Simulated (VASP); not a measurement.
# LiCNO (R3m) in VASP: single point with LDA

Aim: the single point of LiCNO with LDA.

Everything below comes from runs of VASP 6.6.1. Logs are shortened: lines on timing, memory, paths and dates and some standing lists are left out, and cuts for length are marked.

## (1) The cell of the first run

The structure is trigonal, space group R3m (No. 160). The conventional cell has a = 3.288 Å, b = 3.288 Å, c = 14.286 Å, α = 90.00°, β = 90.00°, γ = 120.00°. Li (site symmetry 3m) has 3 N at 2.18 Å and 3 O at 2.28 Å and 3 C at 2.96 Å within 3.0 Å. C (site symmetry 3m) has 1 N at 1.19 Å and 1 O at 1.23 Å within 1.6 Å. Within 1.6 Å of N (site symmetry 3m) lie 1 C at 1.19 Å. O (site symmetry 3m) has 1 C at 1.23 Å within 1.6 Å.

## (2) Single point, LDA

Input file INCAR:

```
SYSTEM = LiCNO
PREC = Accurate
ENCUT = 750
EDIFF = 1E-6
ISMEAR = 0
SIGMA = 0.01
LREAL = .False.
LASPH = .True.
NELM = 120
ALGO = Normal
ISIF = 2
LWAVE = .False.
LCHARG = .True.
LELF = .True.
LVHAR = .True.
NBANDS = 17
GGA_COMPAT = .False.
```

Input file KPOINTS:

```
Automatic mesh
0
Gamma
  6 6 6
  0 0 0
```

Input file POSCAR:

```
LiCNO
1.0
    1.6439880000      0.9491570000      4.7620540000
   -1.6439880000      0.9491570000      4.7620540000
    0.0000000000     -1.8983140000      4.7620540000
Li C N O
1 1 1 1
Direct
    0.0052590000      0.0052590000      0.0052590000
    0.4974620000      0.4974620000      0.4974620000
    0.4139600000      0.4139600000      0.4139600000
    0.5833190000      0.5833190000      0.5833190000
```

Potentials or basis: VASP PAW LDA potentials, release 64 (Li_sv, C, N, O).

Run with:

```console
$ cat potpaw_LDA.64/Li_sv/POTCAR potpaw_LDA.64/C/POTCAR potpaw_LDA.64/N/POTCAR potpaw_LDA.64/O/POTCAR > POTCAR
$ mpirun -np 1 vasp_std > vasp.out
```

OUTCAR:

```text
SYSTEM = LiCNO
   PREC = Accurate
   ENCUT = 750
   EDIFF = 1E-6
   ISMEAR = 0
   LREAL = .False.
   LASPH = .True.
   NELM = 120
   ISIF = 2

 ion  position               nearest neighbor table
   1  0.005  0.005  0.005-   3 2.18   3 2.18   3 2.18   4 2.28   4 2.28   4 2.28
   2  0.497  0.497  0.497-   3 1.19   4 1.23
   3  0.414  0.414  0.414-   2 1.19   1 2.18   1 2.18   1 2.18
   4  0.583  0.583  0.583-   2 1.23   1 2.28   1 2.28   1 2.28

  LATTYP: Found a trigonal (rhomboedric) cell.
 ALAT       =     5.1264757732
 COS(alpha) =     0.7943212056

  Lattice vectors:

 A1 = (   1.6439880000,   0.9491570000,   4.7620540000)
 A2 = (  -1.6439880000,   0.9491570000,   4.7620540000)
 A3 = (   0.0000000000,  -1.8983140000,   4.7620540000)

Analysis of symmetry for initial positions (statically):
=====================================================================
 Subroutine PRICEL returns:
 Original cell was already a primitive cell.

 Routine SETGRP: Setting up the symmetry group for a
 trigonal (rhombohedral) supercell.

 Subroutine GETGRP returns: Found  6 space group operations
 (whereof  6 operations were pure point group operations)
 out of a pool of 12 trial point group operations.

The static configuration has the point symmetry C_3v.

Analysis of symmetry for dynamics (positions and initial velocities):
=====================================================================
 Subroutine PRICEL returns:
 Original cell was already a primitive cell.

 Routine SETGRP: Setting up the symmetry group for a
 trigonal (rhombohedral) supercell.

 Subroutine GETGRP returns: Found  6 space group operations
 (whereof  6 operations were pure point group operations)
 out of a pool of 12 trial point group operations.

The dynamic configuration has the point symmetry C_3v.

 Subroutine INISYM returns: Found  6 space group operations
 (whereof  6 operations are pure point group operations),
 and found     1 'primitive' translations

----------------------------------------------------------------------------------------

                                     Primitive cell

  volume of cell :      44.5843

  direct lattice vectors                    reciprocal lattice vectors
     1.643988000  0.949157000  4.762054000     0.304138473  0.175594413  0.069997806
    -1.643988000  0.949157000  4.762054000    -0.304138473  0.175594413  0.069997806
     0.000000000 -1.898314000  4.762054000     0.000000000 -0.351188827  0.069997806

  length of vectors
     5.126475773  5.126475773  5.126475821     0.358096777  0.358096777  0.358096754

  position of ions in fractional coordinates (direct lattice)
     0.005259000  0.005259000  0.005259000
     0.497462000  0.497462000  0.497462000
     0.413960000  0.413960000  0.413960000
     0.583319000  0.583319000  0.583319000

  ion indices of the primitive-cell ions
   primitive index   ion index
                 1           1
                 2           2
                 3           3
                 4           4

----------------------------------------------------------------------------------------

 KPOINTS: Automatic mesh

Automatic generation of k-mesh.
 Grid dimensions read from file:
 generate k-points for:    6    6    6

 Generating k-lattice:

  Cartesian coordinates                     Fractional coordinates (reciprocal lattice)
     0.050689746  0.029265736  0.011666301     0.166666667 -0.000000000  0.000000000
    -0.050689746  0.029265736  0.011666301    -0.000000000  0.166666667  0.000000000
     0.000000000 -0.058531471  0.011666301     0.000000000  0.000000000  0.166666667

  Length of vectors
     0.059682796  0.059682796  0.059682792

  Shift w.r.t. Gamma in fractional coordinates (k-lattice)
     0.000000000  0.000000000  0.000000000

 Subroutine IBZKPT returns following result:
 ===========================================

 Found     32 irreducible k-points:

 Following reciprocal coordinates:
            Coordinates               Weight
  0.000000  0.000000  0.000000      1.000000
  0.166667 -0.000000  0.000000      6.000000
  0.333333  0.000000  0.000000      6.000000
  0.500000  0.000000  0.000000      3.000000
  0.166667  0.166667  0.000000      6.000000
  0.333333  0.166667  0.000000     12.000000
[... 16 lines left out ...]
  0.500000  0.500000  0.166667      6.000000
 -0.333333  0.500000  0.166667     12.000000
 [... further k-points ...]
   k-points           NKPTS =     32   k-points in BZ     NKDIM =     32   number of bands    NBANDS=     17
   number of dos      NEDOS =    301   number of ions     NIONS =      4
   total plane-waves  NPLWV = 110592
   dimension x,y,z NGX =    48 NGY =   48 NGZ =   48
   dimension x,y,z NGXF=    96 NGYF=   96 NGZF=   96
   ions per type =               1   1   1   1
   NGX,Y,Z   is equivalent  to a cutoff of  15.57, 15.57, 15.57 a.u.
   NGXF,Y,Z  is equivalent  to a cutoff of  31.13, 31.13, 31.13 a.u.
 SYSTEM =  LiCNO
   PREC   = accura    normal or accurate (medium, high low for compatibility)
   ISTART =      0    job   : 0-new  1-cont  2-samecut
   ICHARG =      2    charge: 1-file 2-atom 10-const
   ISPIN  =      1    spin polarized calculation?
   LNONCOLLINEAR =      F non collinear calculations
   LSORBIT =      F    spin-orbit coupling
   LASPH  =      T    aspherical Exc in radial PAW
   ENCUT  =  750.0 eV  55.12 Ry    7.42 a.u.  11.45 11.45 11.45*2*pi/ulx,y,z
   NELM   =    120;   NELMIN=  2; NELMDL= -5     # of ELM steps
   EDIFF  = 0.1E-05   stopping-criterion for ELM
   LREAL  =      F    real-space projection
   EDIFFG = 0.1E-04   stopping-criterion for IOM
   NSW    =      0    number of steps for IOM
   IBRION =     -1    ionic relax: 0-MD 1-quasi-New 2-CG
   NFREE  =      0    steps in history (QN), initial steepest desc. (CG)
   ISIF   =      2    stress and relaxation
   ISYM   =      2    0-nonsym 1-usesym 2-fastsym
   POTIM  = 0.5000    time-step for ionic-motion
   TEBEG  =    0.0;   TEEND  =   0.0 temperature during run
   PSTRESS=    0.0 pullay stress
   NELECT =      18.0000    total number of electrons
   NUPDOWN=      -1.0000    fix difference up-down
   EMIN   =  10.00;   EMAX   =-10.00  energy-range for DOS
   EFERMI =   0.00;   METHOD = LEGACY
   ISMEAR =     0;   SIGMA  =   0.01  broadening in eV -4-tet -1-fermi 0-gaus
   EFERMI_NEDOS =   21; number of points for ismear=-14 and -15
   IALGO  =     38    algorithm
   IMIX   =      4    mixing-type and parameters
     AMIX     =   0.40;   BMIX     =  1.00
     AMIX_MAG =   1.60;   BMIX_MAG =  1.00
  volume/ion in A,a.u.               =      11.15        75.22
  Fermi-wavevector in a.u.,A,eV,Ry     =   1.209962  2.286496 19.919025  1.464007
  Thomas-Fermi vector in A             =   2.345523
   LORBIT       =      0    0 simple, 1 ext, 2 COOP (PROOUT), +10 PAW based schemes
   GGA     = CA    functional components
   LHFCALC =     F    Hartree Fock is set to
   AEXX    =    0.0000 exact exchange contribution
   IVDW    =     0    specifies the selected vdW correction
   LEPSILON=     F    determine dielectric tensor
   LRPA    =     F    only Hartree local field effects (RPA)
 non-spin polarized calculation
 Gauss-broadening in eV      SIGMA  =   0.01
  energy-cutoff  :      750.00
  volume of cell :       44.58
 maximum number of plane-waves:      2106
 NGX is ok and might be reduce to    48
   NGX = 23   NGY = 23   NGZ = 23

 number of electron      17.9999998 magnetization

 Free energy of the ion-electron system (eV)
  ---------------------------------------------------
  ext. energy  EPLUGINS =         0.00000000
  ---------------------------------------------------
  free energy    TOTEN  =       -30.74535751 eV

  energy without entropy =      -30.74535751  energy(sigma->0) =      -30.74535751

 E-fermi :  -0.1244     XC(G=0):  -9.5372

 val. band max:       -0.1721754784   @ k =   0.5000   0.5000   0.5000
 cond. band min:       4.2879789703   @ k =   0.0000   0.0000   0.0000
 fundamental gap:      4.4601544487
 Fermi energy:        -0.1244137919

 k-point     1 :       0.0000    0.0000    0.0000
  band No.  band energies     occupation
      1     -42.2755      2.00000
      2     -20.9563      2.00000
      3     -16.2661      2.00000
      4      -7.3351      2.00000
      5      -4.0360      2.00000
      6      -4.0360      2.00000
[... 9 lines left out ...]
     16      14.6067      0.00000
     17      14.6067      0.00000

 k-point     2 :       0.1667   -0.0000    0.0000
  band No.  band energies     occupation
      1     -42.2736      2.00000
      2     -20.9050      2.00000
      3     -16.1969      2.00000
      4      -7.2284      2.00000
      5      -4.5715      2.00000
      6      -4.1184      2.00000
[... 9 lines left out ...]
     16      13.7714      0.00000
     17      14.6657      0.00000

 k-point     3 :       0.3333    0.0000    0.0000
  band No.  band energies     occupation
      1     -42.2698      2.00000
      2     -20.8005      2.00000
      3     -16.0509      2.00000
      4      -6.9953      2.00000
      5      -5.4858      2.00000
      6      -4.2769      2.00000
[... 9 lines left out ...]
     16      13.6930      0.00000
     17      14.6070      0.00000

 k-point     4 :       0.5000    0.0000    0.0000
  band No.  band energies     occupation
      1     -42.2679      2.00000
      2     -20.7471      2.00000
      3     -15.9736      2.00000
      4      -6.8587      2.00000
      5      -5.9073      2.00000
      6      -4.3533      2.00000
[... 9 lines left out ...]
     16      13.4784      0.00000
     17      14.5287      0.00000

 k-point     5 :       0.1667    0.1667    0.0000
  band No.  band energies     occupation
      1     -42.2736      2.00000
      2     -20.9037      2.00000
      3     -16.2031      2.00000
      4      -7.1890      2.00000
      5      -4.5454      2.00000
      6      -4.1616      2.00000
[... 9 lines left out ...]
     16      13.7422      0.00000
     17      14.6081      0.00000

 k-point     6 :       0.3333    0.1667    0.0000
  band No.  band energies     occupation
      1     -42.2707      2.00000
      2     -20.8247      2.00000
      3     -16.0982      2.00000
      4      -6.9897      2.00000
      5      -5.1737      2.00000
      6      -4.3970      2.00000
[... 9 lines left out ...]
     16      13.6256      0.00000
     17      14.7195      0.00000

 k-point     7 :       0.5000    0.1667    0.0000
  band No.  band energies     occupation
      1     -42.2679      2.00000
      2     -20.7456      2.00000
      3     -15.9814      2.00000
      4      -6.8056      2.00000
      5      -5.7001      2.00000
      6      -4.6693      2.00000
[... 9 lines left out ...]
     16      13.2675      0.00000
     17      15.0464      0.00000

 k-point     8 :      -0.3333    0.1667   -0.0000
  band No.  band energies     occupation
      1     -42.2679      2.00000
      2     -20.7470      2.00000
      3     -15.9756      2.00000
      4      -6.8624      2.00000
      5      -5.6546      2.00000
      6      -4.6799      2.00000
[... 9 lines left out ...]
     16      13.5169      0.00000
     17      14.7978      0.00000
[... 203 lines left out ...]
      1     -42.2736      2.00000
      2     -20.8970      2.00000
      3     -16.2322      2.00000
      4      -6.9783      2.00000
      5      -4.5802      2.00000
      6      -4.2029      2.00000
[... 9 lines left out ...]
     16      14.2798      0.00000
     17      14.6204      0.00000

 k-point    20 :       0.5000    0.3333    0.1667
  band No.  band energies     occupation
      1     -42.2707      2.00000
      2     -20.8192      2.00000
      3     -16.1221      2.00000
      4      -6.7981      2.00000
      5      -5.2179      2.00000
      6      -4.4357      2.00000
[... 9 lines left out ...]
     16      13.9066      0.00000
     17      15.0723      0.00000

 k-point    21 :      -0.3333    0.3333    0.1667
  band No.  band energies     occupation
      1     -42.2679      2.00000
      2     -20.7425      2.00000
      3     -15.9943      2.00000
      4      -6.7053      2.00000
      5      -5.6812      2.00000
      6      -4.7329      2.00000
[... 9 lines left out ...]
     16      13.4014      0.00000
     17      15.4585      0.00000

 k-point    22 :      -0.1667    0.3333    0.1667
  band No.  band energies     occupation
      1     -42.2679      2.00000
      2     -20.7453      2.00000
      3     -15.9826      2.00000
      4      -6.8156      2.00000
      5      -5.6208      2.00000
      6      -4.7381      2.00000
[... 9 lines left out ...]
     16      13.3730      0.00000
     17      15.2293      0.00000

 k-point    23 :       0.5000    0.5000    0.1667
  band No.  band energies     occupation
      1     -42.2698      2.00000
      2     -20.7915      2.00000
      3     -16.0889      2.00000
      4      -6.6928      2.00000
      5      -5.4977      2.00000
      6      -4.4178      2.00000
[... 9 lines left out ...]
     16      13.8993      0.00000
     17      14.9261      0.00000

 k-point    24 :      -0.3333    0.5000    0.1667
  band No.  band energies     occupation
      1     -42.2679      2.00000
      2     -20.7408      2.00000
      3     -16.0013      2.00000
      4      -6.6443      2.00000
      5      -5.6705      2.00000
      6      -4.7836      2.00000
[... 9 lines left out ...]
     16      13.5565      0.00000
     17      15.6221      0.00000

 [... further k-points ...]

------------------------ aborting loop because EDIFF is reached ----------------------------------------

  FORCE on cell =-STRESS in cart. coord.  units (eV):
  Direction    XX          YY          ZZ          XY          YZ          ZX
  --------------------------------------------------------------------------------------
  -------------------------------------------------------------------------------------
  Total       -1.1819297     -1.1819299     -2.2087831      0.0000000     -0.0000000      0.0000000
  in kB      -42.4736878    -42.4736955    -79.3745723      0.0000000     -0.0000000      0.0000000
  external PRESSURE =     -54.7739852 kB  Pullay stress =       0.0000000 kB

 VOLUME and BASIS-vectors are now :
 -----------------------------------------------------------------------------
  energy-cutoff  :      750.00
  volume of cell :       44.58
      direct lattice vectors                 reciprocal lattice vectors
     1.643988000  0.949157000  4.762054000     0.304138473  0.175594413  0.069997806
    -1.643988000  0.949157000  4.762054000    -0.304138473  0.175594413  0.069997806
     0.000000000 -1.898314000  4.762054000     0.000000000 -0.351188827  0.069997806

 POSITION                                       TOTAL-FORCE (eV/Angst)
 -----------------------------------------------------------------------------------
      0.00000      0.00000      0.07513         0.000000     -0.000000      0.062279
      0.00000      0.00000      7.10682         0.000000     -0.000000      0.019299
      0.00000      0.00000      5.91390         0.000000      0.000000      0.397535
      0.00000      0.00000      8.33339         0.000000     -0.000000     -0.479112
 -----------------------------------------------------------------------------------
    total drift:                                0.000000      0.000000      0.002122

  FREE ENERGIE OF THE ION-ELECTRON SYSTEM (eV)
  ---------------------------------------------------
  free  energy   TOTEN  =       -30.7453575071 eV

  energy  without entropy=      -30.7453575071  energy(sigma->0) =      -30.74535751
```

Wall time 95 s (1 thread of Intel Xeon 8481C, shared host); peak memory 0.26 GiB.

Results:

| Item | Value |
| --- | --- |
| Free energy | -30.7454 eV |
| Pressure | -5.5 GPa |
| Largest force | 0.479 eV/Å |
| Band gap on the k mesh | 4.46 eV (least direct gap 4.62 eV) |

Forces on the atoms (eV/Å):
```
Li   0.000  0.000  0.062
C    0.000  0.000  0.019
N    0.000  0.000  0.398
O    0.000  0.000 -0.479
```

Caveat: the cell stands under tension. A k mesh can miss the band edges.
